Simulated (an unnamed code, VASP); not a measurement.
Given: the input of a run of VASP 6.6.1 on AlP.

File INCAR:

```
SYSTEM = AlP
ALGO = Normal
EDIFF = 1E-6
ENCUT = 500
GGA = CA
GGA_COMPAT = .FALSE.
ISIF = 2
ISMEAR = -1
LASPH = .TRUE.
LCHARG = .FALSE.
LREAL = .FALSE.
LWAVE = .FALSE.
NBANDS = 11
NELM = 120
PREC = Accurate
SIGMA = 0.05
```

The input KPOINTS:

```
k-points
0
G
  8 8 8
  0 0 0
```

File POSCAR:

```
AlP
1.0
    0.0000000000      2.7613659551      2.7613659551
    2.7613659551      0.0000000000      2.7613659551
    2.7613659551      2.7613659551      0.0000000000
P Al
1 1
Direct
    0.7500000000      0.7500000000      0.7500000000
    0.0000000000      0.0000000000      0.0000000000
```

Potentials or basis: VASP PAW LDA potentials, release 64 (P, Al).

Command:

```bash
$ cat potpaw_LDA.64/P/POTCAR potpaw_LDA.64/Al/POTCAR > POTCAR
$ mpirun -np 1 vasp_std > vasp.out
```

Q: Set up the same calculation for the unnamed code. Potentials there: unnamed-code PAW.

A: As run (the cutoff follows the program's own potentials):

input.yaml

```yaml
crystal:
  lattice:
    - [0.0, 2.7613659551, 2.7613659551]
    - [2.7613659551, 0.0, 2.7613659551]
    - [2.7613659551, 2.7613659551, 0.0]
  atoms:
    - { symbol: P, position: [0.75, 0.75, 0.75] }
    - { symbol: Al, position: [0.0, 0.0, 0.0] }
hamiltonian:
  xc: lda
  pseudopotentials: { kind: paw }
kpoints:
  mp_grid: { grid: [8, 8, 8] }
scf:
  occupations: { method: fermi_dirac, width: 0.05 }
output:
  forces: true
  stress: true
  eigenvalues: true
```

Potentials or basis: unnamed-code PAW.

Command:

```sh
$ dft run input.yaml --threads 1 --pin off --max-ram 3584MiB --backend cpu --events-out ev --progress --plain --runs-dir out
```

Both were run:

|  | VASP | unnamed code | unnamed code less VASP |
| --- | --- | --- | --- |
| gap on the k mesh at the Fermi level (eV) | 1.50 | 1.51 | +0.005 |
| least direct gap on the mesh (eV) | 2.83 | 2.82 | -0.012 |
| pressure (GPa) | -3.9 | -4.0 | -0.04 |

LDA's correlation is that of Perdew and Zunger in VASP and of Perdew and Wang (1992) in the unnamed code.

Run times:

- unnamed code: 0.89 s of wall time on 1 thread of an Intel Xeon at 2.3 GHz, started by `dft run input.yaml --threads 1 --pin off --max-ram 3584MiB --backend cpu --events-out ev --progress --plain --runs-dir out`.

Each run was timed once on a host shared with other jobs, which can slow it. A time includes anything else that the run computed. The unnamed code was a development build. These times show the scale of the cost.
